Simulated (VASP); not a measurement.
# ZnS (P6_3mc) in VASP: notebook, part 2 of 2

VASP 6.6.1. The steps go on from the part before.

### Step 3. Electric field gradients, PBE (zz strain of -1 %)

The input, INCAR:

```
PREC     = Accurate       # precision mode
ENCUT    = 400            # plane-wave cutoff, eV
EDIFF    = 1E-8           # SCF threshold, eV
ISMEAR   = -1             # smearing method
SIGMA    = 0.03           # smearing width, eV
LREAL    = False          # projectors in reciprocal space
LASPH    = True           # aspherical terms in the spheres
NELM     = 120            # most SCF steps
ALGO     = Normal         # electronic algorithm
ISIF     = 2              # what is computed and relaxed
LWAVE    = False          # write WAVECAR
LCHARG   = False          # write CHGCAR
GGA      = PE             # functional
LEFG     = True         
NBANDS   = 26             # bands
GGA_COMPAT= False
```

The input, KPOINTS:

```
regular mesh
0
Gamma
  8 8 5
```

The input, POSCAR:

```
ZnS
1.0
    3.8109987816      0.0000000000      0.0000000000
   -1.9054993908      3.3004217586      0.0000000000
    0.0000000000      0.0000000000      6.1716600000
Zn S
2 2
Direct
    0.3333333333      0.6666666667      0.0000000000
    0.6666666667      0.3333333333      0.5000000000
    0.3333333333      0.6666666667      0.3850000000
    0.6666666667      0.3333333333      0.8850000000
```

Potentials or basis: VASP PAW PBE potentials, release 64 (Zn, S).

The run is started by

```sh
$ cat potpaw_PBE.64/Zn/POTCAR potpaw_PBE.64/S/POTCAR > POTCAR
$ mpirun -np 1 vasp_std > vasp.out
```

OUTCAR:

```text
PREC = Accurate
   ENCUT = 400
   EDIFF = 1E-8
   ISMEAR = -1
   LREAL = False
   LASPH = True
   NELM = 120
   ISIF = 2
   GGA = PE

 ion  position               nearest neighbor table
   1  0.333  0.667  0.000-   4 2.31   4 2.31   4 2.31   3 2.38
   2  0.667  0.333  0.500-   3 2.31   3 2.31   3 2.31   4 2.38
   3  0.333  0.667  0.385-   2 2.31   2 2.31   2 2.31   1 2.38
   4  0.667  0.333  0.885-   1 2.31   1 2.31   1 2.31   2 2.38

  LATTYP: Found a hexagonal cell.
 ALAT       =     3.8109987816
 C/A-ratio  =     1.6194337374

  Lattice vectors:

 A1 = (   3.8109987816,   0.0000000000,   0.0000000000)
 A2 = (  -1.9054993908,   3.3004217586,   0.0000000000)
 A3 = (   0.0000000000,   0.0000000000,   6.1716600000)

Analysis of symmetry for initial positions (statically):
=====================================================================
 Subroutine PRICEL returns:
 Original cell was already a primitive cell.

 Routine SETGRP: Setting up the symmetry group for a
 hexagonal supercell.

 Subroutine GETGRP returns: Found 12 space group operations
 (whereof  6 operations were pure point group operations)
 out of a pool of 24 trial point group operations.

The static configuration has the point symmetry C_3v.
 The point group associated with its full space group is C_6v.

Analysis of symmetry for dynamics (positions and initial velocities):
=====================================================================
 Subroutine PRICEL returns:
 Original cell was already a primitive cell.

 Routine SETGRP: Setting up the symmetry group for a
 hexagonal supercell.

 Subroutine GETGRP returns: Found 12 space group operations
 (whereof  6 operations were pure point group operations)
[... 856 lines left out ...]
     26      11.6757      0.00000

 [... further k-points ...]
[... 5 lines left out ...]
  --------------------------------------------------------------------------------------
  -------------------------------------------------------------------------------------
  Total        1.5878968      1.5878968      1.1859814      0.0000000      0.0000000      0.0000000
  in kB       32.7734835     32.7734835     24.4781291      0.0000000      0.0000000      0.0000000
  external PRESSURE =      30.0083654 kB  Pullay stress =       0.0000000 kB

 VOLUME and BASIS-vectors are now :
 -----------------------------------------------------------------------------
  energy-cutoff  :      400.00
  volume of cell :       77.63
      direct lattice vectors                 reciprocal lattice vectors
     3.810998782  0.000000000  0.000000000     0.262398405  0.151495789  0.000000000
    -1.905499391  3.300421759  0.000000000     0.000000000  0.302991579  0.000000000
     0.000000000  0.000000000  6.171660000     0.000000000  0.000000000  0.162030961

 POSITION                                       TOTAL-FORCE (eV/Angst)
 -----------------------------------------------------------------------------------
     -0.00000      2.20028      0.00000        -0.000000      0.000000      0.276566
      1.90550      1.10014      3.08583         0.000000     -0.000000      0.276566
     -0.00000      2.20028      2.37609         0.000000      0.000000     -0.276566
      1.90550      1.10014      5.46192         0.000000      0.000000     -0.276566
 -----------------------------------------------------------------------------------
    total drift:                               -0.000000     -0.000001     -0.000069

  FREE ENERGIE OF THE ION-ELECTRON SYSTEM (eV)
  ---------------------------------------------------
  free  energy   TOTEN  =       -13.6414288869 eV

  energy  without entropy=      -13.6414288869  energy(sigma->0) =      -13.64142889

 Electric field gradients (V/A^2)
---------------------------------------------------------------------
 ion       V_xx      V_yy      V_zz      V_xy      V_xz      V_yz
---------------------------------------------------------------------
   1      -7.549    -7.542    15.091     0.006     0.000    -0.000
   2      -7.549    -7.542    15.091     0.006    -0.000     0.000
   3       3.624     3.624    -7.248    -0.000     0.000    -0.000
   4       3.624     3.624    -7.248    -0.000    -0.000     0.000
---------------------------------------------------------------------

 Electric field gradients after diagonalization (V/A^2)
 (convention: |V_zz| > |V_xx| > |V_yy|)
----------------------------------------------------------------------
 ion       V_xx      V_yy      V_zz     asymmetry (V_yy - V_xx)/ V_zz
----------------------------------------------------------------------
   1      -7.552    -7.539    15.091       0.001
   2      -7.552    -7.539    15.091       0.001
   3       3.624     3.624    -7.248       0.000
   4       3.624     3.624    -7.248       0.000
----------------------------------------------------------------------

           NMR quadrupolar parameters

 Cq : quadrupolar parameter    Cq=e*Q*V_zz/h
 eta: asymmetry parameters     (V_yy - V_xx)/ V_zz
 Q  : nuclear electric quadrupole moment in mb (millibarn)
----------------------------------------------------------------------
 ion       Cq(MHz)       eta       Q (mb)
----------------------------------------------------------------------
   1       0.036       0.001       1.000
   2       0.036       0.001       1.000
   3      -0.018       0.000       1.000
   4      -0.018       0.000       1.000
----------------------------------------------------------------------
```

OSZICAR:

```text
N       E                     dE             d eps       ncg     rms          rms(c)
DAV:   1     0.213334738695E+03    0.21333E+03   -0.14598E+04  1560   0.139E+03
DAV:   2     0.561328910064E+01   -0.20772E+03   -0.19884E+03  1668   0.306E+02
DAV:   3    -0.140589477757E+02   -0.19672E+02   -0.19515E+02  1884   0.989E+01
DAV:   4    -0.144937840995E+02   -0.43484E+00   -0.43410E+00  1808   0.150E+01
DAV:   5    -0.145008078734E+02   -0.70238E-02   -0.70220E-02  1928   0.188E+00    0.101E+01
DAV:   6    -0.136524462283E+02    0.84836E+00   -0.16459E+00  2322   0.372E+01    0.773E+00
DAV:   7    -0.136475239725E+02    0.49223E-02   -0.12646E+00  1666   0.657E+00    0.349E+00
DAV:   8    -0.136406552811E+02    0.68687E-02   -0.35056E-02  1908   0.171E+00    0.997E-01
DAV:   9    -0.136410717823E+02   -0.41650E-03   -0.96024E-03  2102   0.128E+00    0.235E-01
DAV:  10    -0.136412082668E+02   -0.13648E-03   -0.57683E-04  1838   0.336E-01    0.968E-02
DAV:  11    -0.136414253932E+02   -0.21713E-03   -0.33102E-04  1636   0.123E-01    0.551E-02
DAV:  12    -0.136414252682E+02    0.12497E-06   -0.15982E-05  1934   0.476E-02    0.981E-03
DAV:  13    -0.136414287585E+02   -0.34902E-05   -0.64774E-06  1622   0.194E-02    0.268E-03
DAV:  14    -0.136414288087E+02   -0.50212E-07   -0.65218E-07  1934   0.167E-02    0.574E-04
DAV:  15    -0.136414288880E+02   -0.79355E-07   -0.87427E-08  1664   0.291E-03    0.472E-04
DAV:  16    -0.136414288869E+02    0.11287E-08   -0.14845E-08  1396   0.102E-03
   1 F= -.13641429E+02 E0= -.13641429E+02  d E =-.276624E-10
```

Run time: 42 s. Hardware: 1 thread of Intel Xeon Platinum 8375C at 2.90GHz (Ice Lake), shared host; peak memory 0.18 GiB.

What came out:

```yaml
Free_energy: -13.6414 eV
Pressure: 3.0 GPa
Largest_force: 0.277 eV/Å
Band_gap_on_the_k_mesh: 2.28 eV
Largest_electric_field_gradient_by_atom: Zn +15.1; S -7.2 V/Å²
```

Forces in eV/Å, atoms in the order of the input:
```
Zn   0.000  0.000  0.277
Zn   0.000  0.000  0.277
S    0.000  0.000 -0.277
S    0.000  0.000 -0.277
```

Stress tensor (GPa, compression positive):
```
3.28 0.00 0.00
0.00 3.28 0.00
0.00 0.00 2.45
```

Electric field gradients, principal values (V/Å²):
```csv
atom,least,middle,greatest (by size)
1 Zn,-7.539,-7.552,15.091
2 Zn,-7.539,-7.552,15.091
3 S,3.624,3.624,-7.248
4 S,3.624,3.624,-7.248
```

Caveat: the cell differs from its parent crystal (zz strain of -1 %); the cell stands under pressure; without QUAD_EFG the Cq values of the log hold for a quadrupole moment of 1 mb, not for the nuclei.
